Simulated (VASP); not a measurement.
Set up this calculation in VASP 6.6.1, as the native input.

* Task: single point
* Functional: PBE
* Potentials or basis: VASP PAW PBE potentials, release 64 (Nb_sv)
* Cutoff: 520 eV
* k mesh: 15 × 15 × 15
* Occupations: fermi-dirac, width 0.1 eV
* Spin: no spin polarisation
* Dipole correction: no
* Further INCAR settings: ALGO = Normal; EDIFF = 1e-06; NBANDS = 20

The structure of Nb lies in POSCAR:

```
Nb
1.0
   -2.2925122344      2.2925122344      1.2780088233
    2.2925122344     -2.2925122344      1.2780088233
    2.2925122344      2.2925122344     -1.2780088233
Nb
2
Direct
   -0.3750000000     -0.1250000000     -0.2500000000
    0.3750000000      0.1250000000      0.2500000000
```

These files were run (other wordings do the same):

INCAR

```
PREC = Accurate
ENCUT = 520
EDIFF = 1E-6
ISMEAR = -1
SIGMA = 0.1
LREAL = False
LASPH = True
NELM = 80
ALGO = Normal
ISIF = 2
LWAVE = False
LCHARG = False
GGA = PE
NBANDS = 20
```

KPOINTS

```
regular mesh
0
Gamma
  15 15 15
```

Potentials or basis: VASP PAW PBE potentials, release 64 (Nb_sv).

Launch:

```console
$ cat potpaw_PBE.64/Nb_sv/POTCAR > POTCAR
$ mpirun -np 1 vasp_std > vasp.out
```

It gave:

The pressure is 101.0 GPa and the band gap on the k mesh is zero (bands 13 and 14 overlap by 1.84 eV).

Caveat: the cell stands under pressure.

It took 110 s on 1 thread of Intel(R) Xeon(R) Platinum 8488C (Sapphire Rapids) (shared host), peak memory 0.25 GiB.
